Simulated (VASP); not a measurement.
# CdTe (F-43m) in VASP: single point with PBE

Aim: the single point of CdTe with PBE.

Program: VASP 6.6.1. These are calculated values, not measurements. Logs are shortened: lines on timing, memory, paths and dates and some standing lists are left out, and cuts for length are marked.

## Step 1: The cell of the first run

It takes space group F-43m (No. 216, cubic). The conventional cell has a = 6.619 Å, b = 6.619 Å, c = 6.619 Å, α = 90.00°, β = 90.00°, γ = 90.00°. Cd (site symmetry -43m) has 4 Te at 2.87 Å within 3.8 Å. Te (site symmetry -43m) has 4 Cd at 2.87 Å within 3.8 Å.

## Step 2: Single point, PBE

Contents of INCAR:

```
SYSTEM = CdTe
PREC     = Accurate       ! precision mode
ENCUT    = 520            ! plane-wave cutoff, eV
EDIFF    = 1E-7           ! SCF threshold, eV
ISMEAR   = 0              ! smearing method
SIGMA    = 0.01           ! smearing width, eV
LREAL    = Auto         
LASPH    = .True.         ! aspherical terms in the spheres
NELM     = 60             ! most SCF steps
ALGO     = Normal         ! electronic algorithm
ISIF     = 2              ! what is computed and relaxed
LWAVE    = .False.        ! write WAVECAR
LCHARG   = .False.        ! write CHGCAR
GGA      = PE             ! functional
NBANDS   = 276            ! bands
LUSENCCL = .False.
```

Contents of KPOINTS:

```
Automatic mesh
0
Gamma
  2 2 2
  0 0 0
```

Contents of POSCAR:

```
CdTe
1.0
    0.0000000000      9.9288934992     -9.9288934992
    9.9288934992      9.9288934992      0.0000000000
    9.9288934992      0.0000000000     -9.9288934992
Cd Te
27 27
Direct
    0.6666666667      0.0000000000      0.6666666667
    0.6666666667      0.3333333333      0.6666666667
    0.6666666667      0.6666666667      0.6666666667
    0.3333333333      1.0000000000      0.6666666667
    0.3333333333      0.3333333333      0.6666666667
    0.3333333333      0.6666666667      0.6666666667
    0.0000000000      0.0000000000      0.6666666667
    0.0000000000      0.3333333333      0.6666666667
    0.0000000000      0.6666666667      0.6666666667
    0.6666666667      1.0000000000      0.3333333333
    0.6666666667      0.3333333333      0.3333333333
    0.6666666667      0.6666666667      0.3333333333
    0.3333333333      0.0000000000      0.3333333333
    0.3333333333      0.3333333333      0.3333333333
    0.3333333333      0.6666666667      0.3333333333
    0.0000000000      0.0000000000      0.3333333333
    0.0000000000      0.3333333333      0.3333333333
    0.0000000000      0.6666666667      0.3333333333
    0.6666666667      0.0000000000      0.0000000000
    0.6666666667      0.3333333333      0.0000000000
    0.6666666667      0.6666666667      0.0000000000
    0.3333333333      0.0000000000      0.0000000000
    0.3333333333      0.3333333333      0.0000000000
    0.3333333333      0.6666666667      0.0000000000
    0.0000000000      0.0000000000      0.0000000000
    0.0000000000      0.3333333333      0.0000000000
    0.0000000000      0.6666666667      0.0000000000
    0.4166666667      0.7500000000      0.4166666667
    0.4166666667      0.0833333333      0.4166666667
    0.4166666667      0.4166666667      0.4166666667
    0.0833333333      0.7500000000      0.4166666667
    0.0833333333      0.0833333333      0.4166666667
    0.0833333333      0.4166666667      0.4166666667
    0.7500000000      0.7500000000      0.4166666667
    0.7500000000      0.0833333333      0.4166666667
    0.7500000000      0.4166666667      0.4166666667
    0.4166666667      0.7500000000      0.0833333333
    0.4166666667      0.0833333333      0.0833333333
    0.4166666667      0.4166666667      0.0833333333
    0.0833333333      0.7500000000      0.0833333333
    0.0833333333      0.0833333333      0.0833333333
    0.0833333333      0.4166666667      0.0833333333
    0.7500000000      0.7500000000      0.0833333333
    0.7500000000      0.0833333333      0.0833333333
    0.7500000000      0.4166666667      0.0833333333
    0.4166666667      0.7500000000      0.7500000000
    0.4166666667      0.0833333333      0.7500000000
    0.4166666667      0.4166666667      0.7500000000
    0.0833333333      0.7500000000      0.7500000000
    0.0833333333      0.0833333333      0.7500000000
    0.0833333333      0.4166666667      0.7500000000
    0.7500000000      0.7500000000      0.7500000000
    0.7500000000      0.0833333333      0.7500000000
    0.7500000000      0.4166666667      0.7500000000
```

Potentials or basis: VASP PAW PBE potentials, release 64 (Cd, Te).

Command:

```
cat potpaw_PBE.64/Cd/POTCAR potpaw_PBE.64/Te/POTCAR > POTCAR
mpirun -np 1 vasp_std > vasp.out
```

OUTCAR:

```text
SYSTEM = CdTe
   PREC = Accurate
   ENCUT = 520
   EDIFF = 1E-7
   ISMEAR = 0
   LREAL = Auto
   LASPH = .True.
   NELM = 60
   ISIF = 2
   GGA = PE

 ion  position               nearest neighbor table
   1  0.667  0.000  0.667-  53 2.87  47 2.87  52 2.87  35 2.87
   2  0.667  0.333  0.667-  36 2.87  48 2.87  53 2.87  54 2.87
   3  0.667  0.667  0.667-  52 2.87  46 2.87  34 2.87  54 2.87
   4  0.333  0.000  0.667-  29 2.87  46 2.87  47 2.87  50 2.87
   5  0.333  0.333  0.667-  47 2.87  51 2.87  30 2.87  48 2.87
   6  0.333  0.667  0.667-  28 2.87  46 2.87  48 2.87  49 2.87
[... 46 lines left out ...]
  53  0.750  0.083  0.750-   1 2.87   2 2.87   7 2.87  19 2.87
  54  0.750  0.417  0.750-   2 2.87   3 2.87   8 2.87  20 2.87

  LATTYP: Found a face centered cubic cell.
 ALAT       =    19.8577869984

  Lattice vectors:

 A1 = (   0.0000000000,   9.9288934992,  -9.9288934992)
 A2 = (   9.9288934992,   9.9288934992,   0.0000000000)
 A3 = (   9.9288934992,   0.0000000000,  -9.9288934992)

Analysis of symmetry for initial positions (statically):
=====================================================================
 Subroutine PRICEL returns following result:

  LATTYP: Found a face centered cubic cell.
 ALAT       =     6.6192623321

  Lattice vectors:

 A1 = (   0.0000000000,   3.3096311661,  -3.3096311661)
 A2 = (   3.3096311661,   3.3096311661,   0.0000000000)
 A3 = (   3.3096311661,   0.0000000000,  -3.3096311661)

  27 primitive cells build up your supercell.

 Routine SETGRP: Setting up the symmetry group for a
 face centered cubic supercell.

 Subroutine GETGRP returns: Found 24 space group operations
 (whereof 24 operations were pure point group operations)
 out of a pool of 48 trial point group operations.

The static configuration has the point symmetry T_d .

Analysis of symmetry for dynamics (positions and initial velocities):
=====================================================================
 Subroutine PRICEL returns following result:

  LATTYP: Found a face centered cubic cell.
 ALAT       =     6.6192623321

  Lattice vectors:

 A1 = (   0.0000000000,   3.3096311661,  -3.3096311661)
 A2 = (   3.3096311661,   3.3096311661,   0.0000000000)
 A3 = (   3.3096311661,   0.0000000000,  -3.3096311661)

  27 primitive cells build up your supercell.

 Routine SETGRP: Setting up the symmetry group for a
 face centered cubic supercell.

 Subroutine GETGRP returns: Found 24 space group operations
 (whereof 24 operations were pure point group operations)
 out of a pool of 48 trial point group operations.

The dynamic configuration has the point symmetry T_d .

 Subroutine INISYM returns: Found 24 space group operations
 (whereof 24 operations are pure point group operations),
 and found    27 'primitive' translations

----------------------------------------------------------------------------------------

                                     Primitive cell

  volume of cell :      72.5051

  direct lattice vectors                    reciprocal lattice vectors
     0.000000000  3.309631166 -3.309631166    -0.151074236  0.151074236 -0.151074236
     3.309631166  3.309631166  0.000000000     0.151074236  0.151074236  0.151074236
     3.309631166  0.000000000 -3.309631166     0.151074236 -0.151074236 -0.151074236

  length of vectors
     4.680525282  4.680525282  4.680525282     0.261668253  0.261668253  0.261668253

  position of ions in fractional coordinates (direct lattice)
     0.000000000  0.000000000  0.000000000
     0.250000000  0.250000000  0.250000000

  ion indices of the primitive-cell ions
   primitive index   ion index
                 1           1
                 2          53

----------------------------------------------------------------------------------------

 KPOINTS: Automatic mesh

Automatic generation of k-mesh.
 Grid dimensions read from file:
 generate k-points for:    2    2    2

 Generating k-lattice:

  Cartesian coordinates                     Fractional coordinates (reciprocal lattice)
    -0.025179039  0.025179039 -0.025179039     0.500000000  0.000000000  0.000000000
     0.025179039  0.025179039  0.025179039     0.000000000  0.500000000  0.000000000
     0.025179039 -0.025179039 -0.025179039     0.000000000  0.000000000  0.500000000

  Length of vectors
     0.043611375  0.043611375  0.043611375

  Shift w.r.t. Gamma in fractional coordinates (k-lattice)
     0.000000000  0.000000000  0.000000000

 Subroutine IBZKPT returns following result:
 ===========================================

 Found      3 irreducible k-points:

 Following reciprocal coordinates:
            Coordinates               Weight
  0.000000  0.000000  0.000000      1.000000
  0.500000  0.000000  0.000000      4.000000
  0.500000  0.500000  0.000000      3.000000
   k-points           NKPTS =      3   k-points in BZ     NKDIM =      3   number of bands    NBANDS=    276
   number of dos      NEDOS =    301   number of ions     NIONS =     54
   total plane-waves  NPLWV = ******
   dimension x,y,z NGX =   108 NGY =  108 NGZ =  108
   dimension x,y,z NGXF=   216 NGYF=  216 NGZF=  216
   ions per type =              27  27
   NGX,Y,Z   is equivalent  to a cutoff of  12.79, 12.79, 12.79 a.u.
   NGXF,Y,Z  is equivalent  to a cutoff of  25.57, 25.57, 25.57 a.u.
 SYSTEM =  CdTe
   PREC   = accura    normal or accurate (medium, high low for compatibility)
   ISTART =      0    job   : 0-new  1-cont  2-samecut
   ICHARG =      2    charge: 1-file 2-atom 10-const
   ISPIN  =      1    spin polarized calculation?
   LNONCOLLINEAR =      F non collinear calculations
   LSORBIT =      F    spin-orbit coupling
   LASPH  =      T    aspherical Exc in radial PAW
   ENCUT  =  520.0 eV  38.22 Ry    6.18 a.u.  26.11 26.11 26.11*2*pi/ulx,y,z
   NELM   =     60;   NELMIN=  2; NELMDL= -5     # of ELM steps
   EDIFF  = 0.1E-06   stopping-criterion for ELM
   LREAL  =      T    real-space projection
   EDIFFG = 0.1E-05   stopping-criterion for IOM
   NSW    =      0    number of steps for IOM
   IBRION =     -1    ionic relax: 0-MD 1-quasi-New 2-CG
   NFREE  =      0    steps in history (QN), initial steepest desc. (CG)
   ISIF   =      2    stress and relaxation
   ISYM   =      2    0-nonsym 1-usesym 2-fastsym
   POTIM  = 0.5000    time-step for ionic-motion
   TEBEG  =    0.0;   TEEND  =   0.0 temperature during run
   PSTRESS=    0.0 pullay stress
   NELECT =     486.0000    total number of electrons
   NUPDOWN=      -1.0000    fix difference up-down
   EMIN   =  10.00;   EMAX   =-10.00  energy-range for DOS
   EFERMI =   0.00;   METHOD = LEGACY
   ISMEAR =     0;   SIGMA  =   0.01  broadening in eV -4-tet -1-fermi 0-gaus
   EFERMI_NEDOS =   21; number of points for ismear=-14 and -15
   IALGO  =     38    algorithm
   IMIX   =      4    mixing-type and parameters
     AMIX     =   0.40;   BMIX     =  1.00
     AMIX_MAG =   1.60;   BMIX_MAG =  1.00
  volume/ion in A,a.u.               =      36.25       244.64
  Fermi-wavevector in a.u.,A,eV,Ry     =   1.028907  1.944352 14.403799  1.058649
  Thomas-Fermi vector in A             =   2.162927
   LORBIT       =      0    0 simple, 1 ext, 2 COOP (PROOUT), +10 PAW based schemes
   GGA     = PE    functional components
   LHFCALC =     F    Hartree Fock is set to
   AEXX    =    0.0000 exact exchange contribution
   IVDW    =     0    specifies the selected vdW correction
   LEPSILON=     F    determine dielectric tensor
   LRPA    =     F    only Hartree local field effects (RPA)
 non-spin polarized calculation
 Gauss-broadening in eV      SIGMA  =   0.01
  energy-cutoff  :      520.00
  volume of cell :     1957.64
 maximum number of plane-waves:     52792
 NGX is ok and might be reduce to   108
   NGX = 53   NGY = 53   NGZ = 53

 number of electron     486.0000162 magnetization

 Free energy of the ion-electron system (eV)
  ---------------------------------------------------
  ext. energy  EPLUGINS =         0.00000000
  ---------------------------------------------------
  free energy    TOTEN  =      -129.83175521 eV

  energy without entropy =     -129.83175521  energy(sigma->0) =     -129.83175521

 E-fermi :   1.8684     XC(G=0):  -8.3050

 val. band max:        1.7968088185   @ k =   0.0000   0.0000   0.0000
 cond. band min:       2.3760349477   @ k =   0.0000   0.0000   0.0000
 fundamental gap:      0.5792261292
 Fermi energy:         1.8683684189

 k-point     1 :       0.0000    0.0000    0.0000
  band No.  band energies     occupation
      1      -9.0344      2.00000
      2      -8.7783      2.00000
      3      -8.7783      2.00000
      4      -8.7783      2.00000
      5      -8.7783      2.00000
      6      -8.7783      2.00000
[... 247 lines left out ...]
    254       4.5591      0.00000
    255       4.5591      0.00000

 k-point     2 :       0.5000    0.0000    0.0000
  band No.  band energies     occupation
      1      -8.9487      2.00000
      2      -8.9487      2.00000
      3      -8.7794      2.00000
      4      -8.7794      2.00000
      5      -8.7794      2.00000
      6      -8.7794      2.00000
[... 247 lines left out ...]
    254       4.5220      0.00000
    255       4.5220      0.00000

 k-point     3 :       0.5000    0.5000    0.0000
  band No.  band energies     occupation
      1      -8.9205      2.00000
      2      -8.9205      2.00000
      3      -8.8353      2.00000
      4      -8.8353      2.00000
      5      -8.8353      2.00000
      6      -8.8353      2.00000
[... 247 lines left out ...]
    254       4.4689      0.00000
    255       4.4689      0.00000
 [bands above 255 left out]

------------------------ aborting loop because EDIFF is reached ----------------------------------------

  FORCE on cell =-STRESS in cart. coord.  units (eV):
  Direction    XX          YY          ZZ          XY          YZ          ZX
  --------------------------------------------------------------------------------------
  -------------------------------------------------------------------------------------
  Total        1.3187487      1.3187487      1.3187487     -0.0000000     -0.0000000     -0.0000000
  in kB        1.0792948      1.0792948      1.0792948     -0.0000000     -0.0000000     -0.0000000
  external PRESSURE =       1.0792948 kB  Pullay stress =       0.0000000 kB

 VOLUME and BASIS-vectors are now :
 -----------------------------------------------------------------------------
  energy-cutoff  :      520.00
  volume of cell :     1957.64
      direct lattice vectors                 reciprocal lattice vectors
     0.000000000  9.928893499 -9.928893499    -0.050358079  0.050358079 -0.050358079
     9.928893499  9.928893499  0.000000000     0.050358079  0.050358079  0.050358079
     9.928893499  0.000000000 -9.928893499     0.050358079 -0.050358079 -0.050358079

 POSITION                                       TOTAL-FORCE (eV/Angst)
 -----------------------------------------------------------------------------------
      6.61926      6.61926    -13.23852        -0.000000      0.000000     -0.000000
      9.92889      9.92889    -13.23852         0.000000      0.000000     -0.000000
     13.23852     13.23852    -13.23852         0.000000      0.000000     -0.000000
      6.61926      3.30963     -9.92889        -0.000000      0.000000     -0.000000
      9.92889      6.61926     -9.92889         0.000000      0.000000     -0.000000
     13.23852      9.92889     -9.92889         0.000000      0.000000     -0.000000
[... 46 lines left out ...]
      8.27408      8.27408    -14.89334         0.000000     -0.000000      0.000000
     11.58371     11.58371    -14.89334         0.000000     -0.000000      0.000000
 -----------------------------------------------------------------------------------
    total drift:                               -0.000012     -0.000014      0.000012

  FREE ENERGIE OF THE ION-ELECTRON SYSTEM (eV)
  ---------------------------------------------------
  free  energy   TOTEN  =      -129.8317552093 eV

  energy  without entropy=     -129.8317552093  energy(sigma->0) =     -129.83175521
```

It took 2.6 min on 1 × NVIDIA H100 80GB with 1 thread of AMD EPYC 7R13 (Zen 3), shared host; peak memory 3 GiB.

What came out:

| Property | Result |
| --- | --- |
| Free energy | -129.8318 eV |
| Pressure | 0.1 GPa |
| Band gap on the k mesh | 0.58 eV |

Caveat: semilocal functionals underestimate gaps, and a narrow one can read as zero; spin-orbit coupling is left out, which moves the levels of the heavy elements.
